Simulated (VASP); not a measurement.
A run of VASP 6.6.1 is set up as follows.

The input INCAR:

```
ALGO     = Normal         # electronic algorithm
EDIFF    = 1E-7           # SCF threshold, eV
ENCUT    = 520            # plane-wave cutoff, eV
GGA      = PE             # functional
ISIF     = 2              # what is computed and relaxed
ISMEAR   = 0              # smearing method
LASPH    = T              # aspherical terms in the spheres
LCHARG   = F              # write CHGCAR
LREAL    = F              # projectors in reciprocal space
LWAVE    = F              # write WAVECAR
NBANDS   = 33             # bands
NELM     = 80             # most SCF steps
PREC     = Accurate       # precision mode
SIGMA    = 0.1            # smearing width, eV
```

The input KPOINTS:

```
k-points
0
Gamma
  6 6 4
```

POSCAR

```
Pd2PtS3
1.0
    4.8952009919      0.0000000000      0.0000000000
   -2.4476004960      4.2393684156      0.0000000000
    0.0000000000      0.0000000000      4.6679587309
Pd Pt S
2 1 3
Direct
    0.3333333333      0.6666666667      0.5000000000
    0.6666666667      0.3333333333      0.5000000000
    0.0000000000      0.0000000000      0.5000000000
    0.3333333333      0.6666666667      0.0000000000
    0.6666666667      0.3333333333      0.0000000000
    0.0000000000      0.0000000000      0.0000000000
```

Potentials or basis: VASP PAW PBE potentials, release 64 (Pd, Pt, S).

Launch:

```console
$ cat potpaw_PBE.64/Pd/POTCAR potpaw_PBE.64/Pt/POTCAR potpaw_PBE.64/S/POTCAR > POTCAR
$ mpirun -np 1 vasp_std > vasp.out
```

(1) What does it give for the band gap on the k mesh?

(2) Estimate the pressure.

## Answers

(1) zero (bands 24 and 25 overlap by 3.06 eV).

(2) -0.2 GPa.

Caveat: spin-orbit coupling is left out, which moves the levels of the heavy elements.

Cost: the PBE single point behind this (6 atoms in its input) took 55 s of wall time on one MPI rank of AMD EPYC 7R13 (Zen 3). The host was shared with other jobs, which can slow a run.
